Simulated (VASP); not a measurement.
Set up this calculation in VASP 6.6.1, as the native input.

```yaml
Task: single point
Functional: r2SCAN
Potentials_or_basis: VASP PAW PBE potentials, release 64 (B_h, N_h)
Cutoff: 1460 eV
k_mesh: 12 × 12 × 6
Occupations: gaussian, width 0.05 eV
Spin: no spin polarisation
Dipole_correction: no
Further_INCAR_settings: ALGO = Normal; EDIFF = 1e-06; NBANDS = 16
```

The system is BN.

```
B N
1.0
     2.50581    0.00000    0.00000
    -1.25290    2.17009    0.00000
     0.00000    0.00000    4.14463
B N
2 2
Direct
  0.66667 0.33333 0.99980
  0.33333 0.66667 0.49980
  0.66667 0.33333 0.62520
  0.33333 0.66667 0.12520
```

This cell differs from its parent crystal: strain -0.015 along x and y, -0.015 along z.

These files were run (other wordings do the same):

POSCAR

```
BN
1.0
    2.5058070255      0.0000000000      0.0000000000
   -1.2529035128      2.1700925411      0.0000000000
    0.0000000000      0.0000000000      4.1446287606
B N
2 2
Direct
    0.6666666667      0.3333333333      0.9997995909
    0.3333333333      0.6666666667      0.4997995909
    0.6666666667      0.3333333333      0.6252004091
    0.3333333333      0.6666666667      0.1252004091
```

INCAR.step1

```
SYSTEM = BN
PREC     = Accurate       ! precision mode
ENCUT    = 1460           ! plane-wave cutoff, eV
ISMEAR   = 0              ! smearing method
SIGMA    = 0.05           ! smearing width, eV
LREAL    = .False.        ! projectors in reciprocal space
LASPH    = .True.         ! aspherical terms in the spheres
NELM     = 120            ! most SCF steps
NBANDS   = 16             ! bands
GGA      = PE             ! functional
ALGO     = Normal         ! electronic algorithm
EDIFF    = 1E-5           ! SCF threshold, eV
LWAVE    = .True.         ! write WAVECAR
LCHARG   = .False.        ! write CHGCAR
GGA_COMPAT= .False.
```

INCAR.step2

```
SYSTEM = BN
PREC     = Accurate       ! precision mode
ENCUT    = 1460           ! plane-wave cutoff, eV
EDIFF    = 1E-6           ! SCF threshold, eV
ISMEAR   = 0              ! smearing method
SIGMA    = 0.05           ! smearing width, eV
LREAL    = .False.        ! projectors in reciprocal space
LASPH    = .True.         ! aspherical terms in the spheres
NELM     = 120            ! most SCF steps
ALGO     = Normal         ! electronic algorithm
ISIF     = 2              ! what is computed and relaxed
LWAVE    = .False.        ! write WAVECAR
LCHARG   = .False.        ! write CHGCAR
METAGGA  = R2SCAN         ! meta-GGA
LMIXTAU  = .True.       
NBANDS   = 16             ! bands
ISTART   = 1            
GGA_COMPAT= .False.
```

KPOINTS

```
Automatic mesh
0
Gamma
  12 12 6
  0 0 0
```

Potentials or basis: VASP PAW PBE potentials, release 64 (B_h, N_h).

Launch:

```bash
$ cat potpaw_PBE.64/B_h/POTCAR potpaw_PBE.64/N_h/POTCAR > POTCAR
$ cp INCAR.step1 INCAR
$ mpirun -np 1 vasp_std > vasp.out
$ cp INCAR.step2 INCAR
$ mpirun -np 1 vasp_std > vasp.out
```

It gave:

```
Pressure               : 18.8 GPa
Largest force          : 0.038 eV/Å
Band gap on the k mesh : 5.67 eV (least direct gap 9.23 eV)
```

Caveat: the cell differs from its parent crystal (strain -0.015 along x and y, -0.015 along z); the cell stands under pressure; the PAW data sets were made with another functional, which shifts forces and pressure a little.

It took 4.4 min on 1 thread of Intel(R) Xeon(R) Platinum 8259CL CPU @ 2.50GHz (Skylake/Cascade Lake), with other jobs on the host, peak memory 0.29 GiB.
